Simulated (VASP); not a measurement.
Input of a VASP 6.6.1 run:

Contents of INCAR:

```
SYSTEM = ZrTeSe
  PREC = Accurate
  ENCUT = 400
  EDIFF = 1E-6
  ISMEAR = 0
  SIGMA = 0.05
  LREAL = .FALSE.
  LASPH = .TRUE.
  NELM = 120
  ALGO = Normal
  ISIF = 2
  LWAVE = .FALSE.
  LCHARG = .FALSE.
  LDIPOL = .TRUE.
  IDIPOL = 3
  DIPOL = 0.5 0.5 0.402
  GGA = PE
  IVDW = 12
  NBANDS = 33
  GGA_COMPAT = .FALSE.
  NELMDL = -8
```

Contents of KPOINTS:

```
regular mesh
0
G
  9 9 1
  0 0 0
```

The input POSCAR:

```
ZrTeSe
1.0
    3.7665602321      0.0000000000      0.0000000000
   -1.8832801161      3.2619368458      0.0000000000
    0.0000000000      0.0000000000     24.5974555228
Zr Se Te
2 2 2
Direct
    0.0000000000      0.0000000000      0.2632163300
    0.6666666667      1.5000000000      0.5526254421
    0.3333333333      0.6666666667      0.3272179008
    0.3333333333      0.8333333333      0.6166270129
    0.3333333333      0.6666666667      0.1829457521
    0.3333333333      0.8333333333      0.4723548641
```

Potentials or basis: VASP PAW PBE potentials, release 64 (Zr_sv, Se, Te).

Command:

```bash
$ cat potpaw_PBE.64/Zr_sv/POTCAR potpaw_PBE.64/Se/POTCAR potpaw_PBE.64/Te/POTCAR > POTCAR
$ mpirun -np 1 vasp_std > vasp.out
```

(1) Predict the band gap on the k mesh.

(2) What does it give for the dispersion energy per atom?

(3) Estimate the largest force.

## Answers

(1) 0.09 eV (least direct gap 0.41 eV).

(2) -0.351 eV.

(3) 0.069 eV/Å.

Caveat: the cell differs from its parent crystal (layers slid over each other); semilocal functionals underestimate gaps, and a narrow one can read as zero; spin-orbit coupling is left out, which moves the levels of the heavy elements.

The PBE+D3(BJ) single point behind this (6 atoms in its input) took 26 min of wall time on one MPI rank of virtual AMD Turin. The host was shared, so the time is rough.
